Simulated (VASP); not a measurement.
# CdSe (P6_3mc) in VASP: relaxation of the atoms with PBEsol

Aim: the relaxation of the atoms of CdSe with PBEsol.

Everything below comes from runs of VASP 6.6.1. Logs are shortened: lines on timing, memory, paths and dates and some standing lists are left out, and cuts for length are marked.

### Step 1. The cell of the first run

The structure is hexagonal, space group P6_3mc (No. 186). The conventional cell has a = 4.283 Å, b = 4.283 Å, c = 7.127 Å, α = 90.00°, β = 90.00°, γ = 120.00°. Cd (site symmetry 3m) has 4 Se at 2.64 to 2.65 Å within 3.5 Å. Within 3.5 Å of Se (site symmetry 3m) lie 4 Cd at 2.64 to 2.65 Å.

### Step 2. Relaxation of the atoms, PBEsol (strained cell)

Input file INCAR:

```
ALGO = Normal ; EDIFF = 1E-7
EDIFFG = -0.002 ; ENCUT = 450
GGA = PS ; GGA_COMPAT = False
IBRION = 2 ; ISIF = 2
ISMEAR = 0 ; LASPH = True
LCHARG = False ; LREAL = False
LWAVE = False ; NELM = 120
NELMIN = 4 ; NSW = 60
PREC = Accurate ; SIGMA = 0.02
```

Input file KPOINTS:

```
k-points
0
Gamma
  9 9 4
```

Input file POSCAR:

```
CdSe
1.0
    4.2825485634      0.0000000000      0.0000000000
   -2.1412742817      3.7087958489      0.0000000000
    0.0000000000      0.0000000000      7.1265075208
Cd Se
2 2
Direct
    0.3333333333      0.6666666667      0.0020893376
    0.6666666667      0.3333333333      0.5020893376
    0.3333333333      0.6666666667      0.3739106624
    0.6666666667      0.3333333333      0.8739106624
```

Potentials or basis: VASP PAW PBE potentials, release 64 (Cd, Se).

The run is started by

```
cat potpaw_PBE.64/Cd/POTCAR potpaw_PBE.64/Se/POTCAR > POTCAR
mpirun -np 1 vasp_std > vasp.out
```

OUTCAR:

```text
EDIFF = 1E-7
   EDIFFG = -0.002
   ENCUT = 450
   GGA = PS
   IBRION = 2
   ISIF = 2
   ISMEAR = 0
   LASPH = True
   LREAL = False
   NELM = 120
   NELMIN = 4
   NSW = 60
   PREC = Accurate

 ion  position               nearest neighbor table
   1  0.333  0.667  0.002-   4 2.64   4 2.64   4 2.64   3 2.65
   2  0.667  0.333  0.502-   3 2.64   3 2.64   3 2.64   4 2.65
   3  0.333  0.667  0.374-   2 2.64   2 2.64   2 2.64   1 2.65
   4  0.667  0.333  0.874-   1 2.64   1 2.64   1 2.64   2 2.65

  LATTYP: Found a hexagonal cell.
 ALAT       =     4.2825485634
 C/A-ratio  =     1.6640809591

  Lattice vectors:

 A1 = (   4.2825485634,   0.0000000000,   0.0000000000)
 A2 = (  -2.1412742817,   3.7087958489,   0.0000000000)
 A3 = (   0.0000000000,   0.0000000000,   7.1265075208)

Analysis of symmetry for initial positions (statically):
=====================================================================
 Subroutine PRICEL returns:
 Original cell was already a primitive cell.

 Routine SETGRP: Setting up the symmetry group for a
 hexagonal supercell.

 Subroutine GETGRP returns: Found 12 space group operations
 (whereof  6 operations were pure point group operations)
 out of a pool of 24 trial point group operations.

The static configuration has the point symmetry C_3v.
 The point group associated with its full space group is C_6v.

Analysis of symmetry for dynamics (positions and initial velocities):
=====================================================================
 Subroutine PRICEL returns:
 Original cell was already a primitive cell.

 Routine SETGRP: Setting up the symmetry group for a
 hexagonal supercell.

 Subroutine GETGRP returns: Found 12 space group operations
 (whereof  6 operations were pure point group operations)
 out of a pool of 24 trial point group operations.

The dynamic configuration has the point symmetry C_3v.
 The point group associated with its full space group is C_6v.

 Subroutine INISYM returns: Found 12 space group operations
 (whereof  6 operations are pure point group operations),
 and found     1 'primitive' translations

----------------------------------------------------------------------------------------

                                     Primitive cell

  volume of cell :     113.1910

  direct lattice vectors                    reciprocal lattice vectors
     4.282548563  0.000000000  0.000000000     0.233505817  0.134814646  0.000000000
    -2.141274282  3.708795849  0.000000000     0.000000000  0.269629292  0.000000000
     0.000000000  0.000000000  7.126507521     0.000000000  0.000000000  0.140321188

  length of vectors
     4.282548563  4.282548563  7.126507521     0.269629292  0.269629292  0.140321188

  position of ions in fractional coordinates (direct lattice)
     0.333333333  0.666666667  0.002089338
     0.666666667  0.333333333  0.502089338
     0.333333333  0.666666667  0.373910662
     0.666666667  0.333333333  0.873910662

  ion indices of the primitive-cell ions
   primitive index   ion index
                 1           1
                 2           2
                 3           3
                 4           4

----------------------------------------------------------------------------------------

 KPOINTS: k-points

Automatic generation of k-mesh.
 Grid dimensions read from file:
 generate k-points for:    9    9    4

 Generating k-lattice:

  Cartesian coordinates                     Fractional coordinates (reciprocal lattice)
     0.025945091  0.014979405  0.000000000     0.111111111  0.000000000  0.000000000
     0.000000000  0.029958810  0.000000000     0.000000000  0.111111111  0.000000000
     0.000000000  0.000000000  0.035080297     0.000000000  0.000000000  0.250000000

  Length of vectors
     0.029958810  0.029958810  0.035080297

  Shift w.r.t. Gamma in fractional coordinates (k-lattice)
     0.000000000  0.000000000  0.000000000

 Subroutine IBZKPT returns following result:
 ===========================================

 Found     36 irreducible k-points:

 Following reciprocal coordinates:
            Coordinates               Weight
  0.000000  0.000000  0.000000      1.000000
  0.111111  0.000000  0.000000      6.000000
  0.222222  0.000000  0.000000      6.000000
  0.333333  0.000000  0.000000      6.000000
  0.444444  0.000000  0.000000      6.000000
  0.111111  0.111111  0.000000      6.000000
[... 16 lines left out ...]
  0.333333  0.222222  0.250000     24.000000
  0.333333  0.333333  0.250000      4.000000
 [... further k-points ...]
   k-points           NKPTS =     36   k-points in BZ     NKDIM =     36   number of bands    NBANDS=     22
   number of dos      NEDOS =    301   number of ions     NIONS =      4
   total plane-waves  NPLWV =  45000
   dimension x,y,z NGX =    30 NGY =   30 NGZ =   50
   dimension x,y,z NGXF=    60 NGYF=   60 NGZF=  100
   ions per type =               2   2
   NGX,Y,Z   is equivalent  to a cutoff of  11.65, 11.65, 11.66 a.u.
   NGXF,Y,Z  is equivalent  to a cutoff of  23.29, 23.29, 23.33 a.u.
 SYSTEM =  unknown system
   PREC   = accura    normal or accurate (medium, high low for compatibility)
   ISTART =      0    job   : 0-new  1-cont  2-samecut
   ICHARG =      2    charge: 1-file 2-atom 10-const
   ISPIN  =      1    spin polarized calculation?
   LNONCOLLINEAR =      F non collinear calculations
   LSORBIT =      F    spin-orbit coupling
   LASPH  =      T    aspherical Exc in radial PAW
   ENCUT  =  450.0 eV  33.07 Ry    5.75 a.u.   7.41  7.41 12.33*2*pi/ulx,y,z
   NELM   =    120;   NELMIN=  4; NELMDL= -5     # of ELM steps
   EDIFF  = 0.1E-06   stopping-criterion for ELM
   LREAL  =      F    real-space projection
   EDIFFG = -.2E-02   stopping-criterion for IOM
   NSW    =     60    number of steps for IOM
   IBRION =      2    ionic relax: 0-MD 1-quasi-New 2-CG
   NFREE  =      1    steps in history (QN), initial steepest desc. (CG)
   ISIF   =      2    stress and relaxation
   ISYM   =      2    0-nonsym 1-usesym 2-fastsym
   POTIM  = 0.5000    time-step for ionic-motion
   TEBEG  =    0.0;   TEEND  =   0.0 temperature during run
   PSTRESS=    0.0 pullay stress
   NELECT =      36.0000    total number of electrons
   NUPDOWN=      -1.0000    fix difference up-down
   EMIN   =  10.00;   EMAX   =-10.00  energy-range for DOS
   EFERMI =   0.00;   METHOD = LEGACY
   ISMEAR =     0;   SIGMA  =   0.02  broadening in eV -4-tet -1-fermi 0-gaus
   EFERMI_NEDOS =   21; number of points for ismear=-14 and -15
   IALGO  =     38    algorithm
   IMIX   =      4    mixing-type and parameters
     AMIX     =   0.40;   BMIX     =  1.00
     AMIX_MAG =   1.60;   BMIX_MAG =  1.00
  volume/ion in A,a.u.               =      28.30       190.96
  Fermi-wavevector in a.u.,A,eV,Ry     =   1.117476  2.111724 16.990321  1.248753
  Thomas-Fermi vector in A             =   2.254099
   LORBIT       =      0    0 simple, 1 ext, 2 COOP (PROOUT), +10 PAW based schemes
   GGA     = PS    functional components
   LHFCALC =     F    Hartree Fock is set to
   AEXX    =    0.0000 exact exchange contribution
   IVDW    =     0    specifies the selected vdW correction
   LEPSILON=     F    determine dielectric tensor
   LRPA    =     F    only Hartree local field effects (RPA)
 conjugate gradient relaxation of ions
 non-spin polarized calculation
 Gauss-broadening in eV      SIGMA  =   0.02
  energy-cutoff  :      450.00
  volume of cell :      113.19
 maximum number of plane-waves:      2475
 NGX is ok and might be reduce to    30

--------------------------------------- Ionic step        1  -------------------------------------------

 number of electron      36.0000018 magnetization

 Free energy of the ion-electron system (eV)
  ---------------------------------------------------
  ext. energy  EPLUGINS =         0.00000000
  ---------------------------------------------------
  free energy    TOTEN  =       -12.34751848 eV

  energy without entropy =      -12.34751848  energy(sigma->0) =      -12.34751848

------------------------ aborting loop because EDIFF is reached ----------------------------------------

  FORCE on cell =-STRESS in cart. coord.  units (eV):
  Direction    XX          YY          ZZ          XY          YZ          ZX
  --------------------------------------------------------------------------------------
  -------------------------------------------------------------------------------------
  Total        0.1438553      0.1438553     -0.5097921      0.0000000      0.0000000      0.0000000
  in kB        2.0362184      2.0362184     -7.2159196      0.0000000      0.0000000      0.0000000
  external PRESSURE =      -1.0478276 kB  Pullay stress =       0.0000000 kB

 VOLUME and BASIS-vectors are now :
 -----------------------------------------------------------------------------
  energy-cutoff  :      450.00
  volume of cell :      113.19
      direct lattice vectors                 reciprocal lattice vectors
     4.282548563  0.000000000  0.000000000     0.233505817  0.134814646  0.000000000
    -2.141274282  3.708795849  0.000000000     0.000000000  0.269629292  0.000000000
     0.000000000  0.000000000  7.126507521     0.000000000  0.000000000  0.140321188
[... 39 lines left out ...]
 POSITION                                       TOTAL-FORCE (eV/Angst)
 -----------------------------------------------------------------------------------
     -0.00000      2.47253      0.01532        -0.000000      0.000000      0.004995
      2.14127      1.23627      3.57857         0.000000     -0.000000      0.004995
     -0.00000      2.47253      2.66425         0.000000      0.000000     -0.004995
      2.14127      1.23627      6.22750         0.000000      0.000000     -0.004995
 -----------------------------------------------------------------------------------
    total drift:                               -0.000000      0.000000      0.001589

  FREE ENERGIE OF THE ION-ELECTRON SYSTEM (eV)
  ---------------------------------------------------
  free  energy   TOTEN  =       -12.3475305002 eV

  energy  without entropy=      -12.3475305002  energy(sigma->0) =      -12.34753050

--------------------------------------- Ionic step        3  -------------------------------------------

 number of electron      36.0000018 magnetization

 Free energy of the ion-electron system (eV)
  ---------------------------------------------------
  ext. energy  EPLUGINS =         0.00000000
  ---------------------------------------------------
  free energy    TOTEN  =       -12.34753588 eV

  energy without entropy =      -12.34753588  energy(sigma->0) =      -12.34753588

 E-fermi :   0.9307     XC(G=0):  -9.0663

 val. band max:        0.7980984356   @ k =   0.0000   0.0000   0.0000
 cond. band min:       1.2861378354   @ k =   0.0000   0.0000   0.0000
 fundamental gap:      0.4880393998
 Fermi energy:         0.9306730723

 k-point     1 :       0.0000    0.0000    0.0000
  band No.  band energies     occupation
      1     -11.8268      2.00000
      2     -11.4581      2.00000
      3      -7.1254      2.00000
      4      -7.1087      2.00000
      5      -7.1087      2.00000
      6      -7.0409      2.00000
[... 14 lines left out ...]
     21       6.6300      0.00000
     22       6.6301      0.00000
[... 552 lines left out ...]
  band No.  band energies     occupation
      1     -11.3576      2.00000
      2     -11.3576      2.00000
      3      -7.0322      2.00000
      4      -6.9450      2.00000
      5      -6.9450      2.00000
      6      -6.8987      2.00000
[... 14 lines left out ...]
     21       5.2537      0.00000
     22       7.1844      0.00000

 [... further k-points ...]

------------------------ aborting loop because EDIFF is reached ----------------------------------------

  FORCE on cell =-STRESS in cart. coord.  units (eV):
  Direction    XX          YY          ZZ          XY          YZ          ZX
  --------------------------------------------------------------------------------------
  -------------------------------------------------------------------------------------
  Total        0.1288772      0.1288772     -0.4837824      0.0000000      0.0000000      0.0000000
  in kB        1.8242097      1.8242097     -6.8477625      0.0000000      0.0000000      0.0000000
  external PRESSURE =      -1.0664477 kB  Pullay stress =       0.0000000 kB

 VOLUME and BASIS-vectors are now :
 -----------------------------------------------------------------------------
  energy-cutoff  :      450.00
  volume of cell :      113.19
      direct lattice vectors                 reciprocal lattice vectors
     4.282548563  0.000000000  0.000000000     0.233505817  0.134814646  0.000000000
    -2.141274282  3.708795849  0.000000000     0.000000000  0.269629292  0.000000000
     0.000000000  0.000000000  7.126507521     0.000000000  0.000000000  0.140321188

 POSITION                                       TOTAL-FORCE (eV/Angst)
 -----------------------------------------------------------------------------------
     -0.00000      2.47253      0.01587         0.000000      0.000000     -0.000113
      2.14127      1.23627      3.57912        -0.000000      0.000000     -0.000113
     -0.00000      2.47253      2.66370         0.000000     -0.000000      0.000113
      2.14127      1.23627      6.22695        -0.000000      0.000000      0.000113
 -----------------------------------------------------------------------------------
    total drift:                               -0.000000      0.000000      0.001864

  FREE ENERGIE OF THE ION-ELECTRON SYSTEM (eV)
  ---------------------------------------------------
  free  energy   TOTEN  =       -12.3475358770 eV

  energy  without entropy=      -12.3475358770  energy(sigma->0) =      -12.34753588

 reached required accuracy - stopping structural energy minimisation
```

It took 4.1 min on 1 thread of Intel Xeon 8259CL, shared host; peak memory 0.21 GiB.

Results:

```
Free energy               : -12.3475 eV
Energy gained by relaxing : 0.0 meV/atom
Ionic steps               : 3
Pressure after relaxing   : -0.1 GPa
Band gap on the k mesh    : 0.49 eV
```

Final structure:
```xyz
4
Lattice="4.2825 0.0000 0.0000 -2.1413 3.7088 0.0000 0.0000 0.0000 7.1265" Properties=species:S:1:pos:R:3 pbc="T T T"
Cd    0.0000    2.4725    0.0159
Cd    2.1413    1.2363    3.5791
Se    0.0000    2.4725    2.6637
Se    2.1413    1.2363    6.2270
```

Caveat: the cell differs from its parent crystal (strained cell); semilocal functionals underestimate gaps, and a narrow one can read as zero; the PAW data sets were made with another functional, which shifts forces and pressure a little.
